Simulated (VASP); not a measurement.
# WS2 (P6_3/mmc) in VASP: notebook, part 2 of 2

VASP 6.6.1. Earlier steps stand in the parts before.

## Step 4: Relaxation of cell and atoms, PBEsol+D3(BJ)

This run uses another cell than the first one, of 18.99 Å³/atom.

The input, INCAR:

```
SYSTEM = WS2
PREC = Accurate
ENCUT = 600
EDIFF = 1E-7
ISMEAR = 0
SIGMA = 0.02
LREAL = .FALSE.
LASPH = .TRUE.
NELM = 100
ALGO = Normal
ISIF = 3
LWAVE = .FALSE.
LCHARG = .FALSE.
GGA = PS
IVDW = 12
IBRION = 2
NSW = 100
EDIFFG = -0.002
```

The input, KPOINTS:

```
Automatic mesh
0
G
  12 12 2
  0 0 0
```

The input, POSCAR:

```
WS2
1.0
    3.1548076500      0.0000000000      0.0000000000
   -1.5774038300      2.7321435700      0.0000000000
    0.0000000000      0.0000000000     13.2214281600
W S
2 4
Direct
    0.6666666700      0.3333333300      0.2500000000
    0.3333333300      0.6666666700      0.7500000000
    0.6666666700      0.3333333300      0.6330820000
    0.3333333300      0.6666666700      0.3669180000
    0.6666666700      0.3333333300      0.8669180000
    0.3333333300      0.6666666700      0.1330820000
```

Potentials or basis: VASP PAW PBE potentials, release 64 (W_sv, S).

Launch:

```sh
$ cat potpaw_PBE.64/W_sv/POTCAR potpaw_PBE.64/S/POTCAR > POTCAR
$ mpirun -np 1 vasp_std > vasp.out
```

OUTCAR:

```text
SYSTEM = WS2
   PREC = Accurate
   ENCUT = 600
   EDIFF = 1E-7
   ISMEAR = 0
   LREAL = .FALSE.
   LASPH = .TRUE.
   NELM = 100
   ISIF = 3
   GGA = PS
   IVDW = 12
   IBRION = 2
   NSW = 100
   EDIFFG = -0.002
 IVDW          = 12

 ion  position               nearest neighbor table
   1  0.667  0.333  0.250-   4 2.39   6 2.39   4 2.39   6 2.39   4 2.39   6 2.39
   2  0.333  0.667  0.750-   3 2.39   5 2.39   3 2.39   5 2.39   3 2.39   5 2.39
   3  0.667  0.333  0.633-   2 2.39   2 2.39   2 2.39
   4  0.333  0.667  0.367-   1 2.39   1 2.39   1 2.39
   5  0.667  0.333  0.867-   2 2.39   2 2.39   2 2.39
   6  0.333  0.667  0.133-   1 2.39   1 2.39   1 2.39

  LATTYP: Found a hexagonal cell.
 ALAT       =     3.1548076500
 C/A-ratio  =     4.1908824964

  Lattice vectors:

 A1 = (   3.1548076500,   0.0000000000,   0.0000000000)
 A2 = (  -1.5774038300,   2.7321435700,   0.0000000000)
 A3 = (   0.0000000000,   0.0000000000,  13.2214281600)

Analysis of symmetry for initial positions (statically):
=====================================================================
 Subroutine PRICEL returns:
 Original cell was already a primitive cell.

 Routine SETGRP: Setting up the symmetry group for a
 hexagonal supercell.

 Subroutine GETGRP returns: Found 24 space group operations
 (whereof 12 operations were pure point group operations)
 out of a pool of 24 trial point group operations.

The static configuration has the point symmetry D_3d.
 The point group associated with its full space group is D_6h.

Analysis of symmetry for dynamics (positions and initial velocities):
=====================================================================
 Subroutine PRICEL returns:
 Original cell was already a primitive cell.

 Routine SETGRP: Setting up the symmetry group for a
 hexagonal supercell.

 Subroutine GETGRP returns: Found 24 space group operations
 (whereof 12 operations were pure point group operations)
 out of a pool of 24 trial point group operations.

The dynamic configuration has the point symmetry D_3d.
[... 123 lines left out ...]
   ISMEAR =     0;   SIGMA  =   0.02  broadening in eV -4-tet -1-fermi 0-gaus
   EFERMI_NEDOS =   21; number of points for ismear=-14 and -15
   IALGO  =     38    algorithm
   IMIX   =      4    mixing-type and parameters
     AMIX     =   0.40;   BMIX     =  1.00
     AMIX_MAG =   1.60;   BMIX_MAG =  1.00
  volume/ion in A,a.u.               =      18.99       128.17
  Fermi-wavevector in a.u.,A,eV,Ry     =   1.260350  2.381715 21.612597  1.588481
  Thomas-Fermi vector in A             =   2.393864
   LORBIT       =      0    0 simple, 1 ext, 2 COOP (PROOUT), +10 PAW based schemes
   GGA     = PS    functional components
   LHFCALC =     F    Hartree Fock is set to
   AEXX    =    0.0000 exact exchange contribution
   IVDW    =    12    specifies the selected vdW correction
   LEPSILON=     F    determine dielectric tensor
   LRPA    =     F    only Hartree local field effects (RPA)
 conjugate gradient relaxation of ions
 non-spin polarized calculation
 Gauss-broadening in eV      SIGMA  =   0.02
  energy-cutoff  :      600.00
  volume of cell :      113.96
 maximum number of plane-waves:      3821
 NGX is ok and might be reduce to    28
   NGX = 13   NGY = 13   NGZ = 53

--------------------------------------- Ionic step        1  -------------------------------------------

 number of electron      52.0000000 magnetization

 Free energy of the ion-electron system (eV)
  ---------------------------------------------------
  ext. energy  EPLUGINS =         0.00000000
  ---------------------------------------------------
  free energy    TOTEN  =       -50.53104545 eV

  energy without entropy =      -50.53104545  energy(sigma->0) =      -50.53104545

------------------------ aborting loop because EDIFF is reached ----------------------------------------

 Edisp (eV)   -2.13607

 E8    (eV) :    -1.3815
[... 117 lines left out ...]
  FREE ENERGIE OF THE ION-ELECTRON SYSTEM (eV)
  ---------------------------------------------------
  free  energy   TOTEN  =       -52.7127398495 eV

  energy  without entropy=      -52.7127398495  energy(sigma->0) =      -52.71273985

[... ionic steps 4 to 13 ...]

--------------------------------------- Ionic step       14  -------------------------------------------

 number of electron      52.0000001 magnetization

------------------------ aborting loop because EDIFF is reached ----------------------------------------
[... 83 lines left out ...]
--------------------------------------- Ionic step       16  -------------------------------------------

 number of electron      52.0000001 magnetization

 Free energy of the ion-electron system (eV)
  ---------------------------------------------------
  ext. energy  EPLUGINS =         0.00000000
  ---------------------------------------------------
  free energy    TOTEN  =       -50.45557210 eV

  energy without entropy =      -50.45557210  energy(sigma->0) =      -50.45557210

 E-fermi :   8.7608     XC(G=0): -11.5732

 val. band max:        8.4321380722   @ k =   0.0000   0.0000   0.0000
 cond. band min:       9.1191906736   @ k =   0.1667   0.1667   0.0000
 fundamental gap:      0.6870526014
 Fermi energy:         8.7608283893

 k-point     1 :       0.0000    0.0000    0.0000
  band No.  band energies     occupation
      1     -66.2055      2.00000
      2     -66.2055      2.00000
      3     -30.5111      2.00000
      4     -30.5109      2.00000
      5     -30.2835      2.00000
      6     -30.2835      2.00000
[... 805 lines left out ...]
     30      10.3519      0.00000
     31      11.6828      0.00000

 [... further k-points ...]

------------------------ aborting loop because EDIFF is reached ----------------------------------------

 Edisp (eV)   -2.49240

 E8    (eV) :    -1.6174
[... 29 lines left out ...]
  FREE ENERGIE OF THE ION-ELECTRON SYSTEM (eV)
  ---------------------------------------------------
  free  energy   TOTEN  =       -52.9479672946 eV

  energy  without entropy=      -52.9479672946  energy(sigma->0) =      -52.94796729

 reached required accuracy - stopping structural energy minimisation
```

It took 36 min on 1 thread of Intel Xeon 6975P-C (Granite Rapids), shared host; peak memory 0.39 GiB.

What came out:

- Free energy: -52.9480 eV
- Relaxed volume: 16.52 Å³/atom
- Relaxed cell: a = 3.116 Å, b = 3.116 Å, c = 11.787 Å, α = 90.00°, β = 90.00°, γ = 120.00°
- Space group after relaxing (to 0.1 Å): P6_3/mmc (No. 194)
- Energy gained by relaxing: 46.8 meV/atom
- Ionic steps: 16
- Pressure after relaxing: 0.0 GPa
- Band gap on the k mesh: 0.69 eV (least direct gap 1.92 eV)
- Dispersion energy per atom: -0.415 eV

Step by step:
```
step  energy change (eV)  largest force (eV/Å)  pressure (GPa)  volume (Å³)
   1              0.0000                0.4342           -1.64       113.96
   2             -0.0455                0.3440            0.54       110.78
   3             -0.0456                0.3391            0.68       110.60
   4             -0.0700                0.0821           -1.82       110.32
   5             -0.0708                0.1683           -2.34       110.26
   6             -0.0827                0.1666           -2.34       109.78
   7             -0.1184                0.1586           -2.29       108.33
   8             -0.1871                0.1322           -2.01       105.45
   9             -0.2778                0.0708           -0.42        99.68
  10             -0.2790                0.0778            0.16        98.32
  11             -0.2799                0.0715           -0.11        98.96
  12             -0.2799                0.0731           -0.02        98.73
  13             -0.2807                0.0032            0.22        98.90
  14             -0.2807                0.0146            0.26        98.92
  15             -0.2808                0.0032           -0.10        99.18
  16             -0.2808                0.0020            0.01        99.10
```

Final structure:
```
W S
1.0
     3.11575    0.00000    0.00000
    -1.55787    2.69832    0.00000
     0.00000    0.00000   11.78735
W S
2 4
Direct
  0.66667 0.33333 0.25000
  0.33333 0.66667 0.75000
  0.66667 0.33333 0.61657
  0.33333 0.66667 0.38343
  0.66667 0.33333 0.88343
  0.33333 0.66667 0.11657
```

Caveat: the PAW data sets were made with another functional, which shifts forces and pressure a little; spin-orbit coupling is left out, which moves the levels of the heavy elements. A k mesh can miss the band edges.

## Step 5: Overview

```csv
task,cell,k mesh,cutoff (eV),gap on the mesh (eV),pressure (GPa),largest force (eV/Å)
single point,"a = 3.115, b = 3.115, c = 11.776 Å, angles 90.0, 90.0, 120.0°, 6 atoms, atomic positions A",12 × 12 × 2,520,0.68,0.2,0.02
single point,"a = 3.115, b = 3.115, c = 11.772 Å, angles 90.0, 90.0, 120.0°, 6 atoms, atomic positions A",12 × 12 × 4,520,0.68,0.1,0.02
relaxation of cell and atoms,"relaxed from a = 3.155, b = 3.155, c = 13.221 Å, angles 90.0, 90.0, 120.0°, 6 atoms, atomic positions B",12 × 12 × 2,600,0.69,0.0,-
```

Alike in all rows: level PBEsol+D3(BJ); potentials or basis VASP PAW PBE potentials, release 64 (W_sv, S); no spin polarisation; smearing gaussian 0.02 eV.

Caveats: the PAW data sets were made with another functional, which shifts forces and pressure a little; spin-orbit coupling is left out, which moves the levels of the heavy elements.

Total energies depend on the potentials used, so only differences within one code and one set of settings carry meaning.
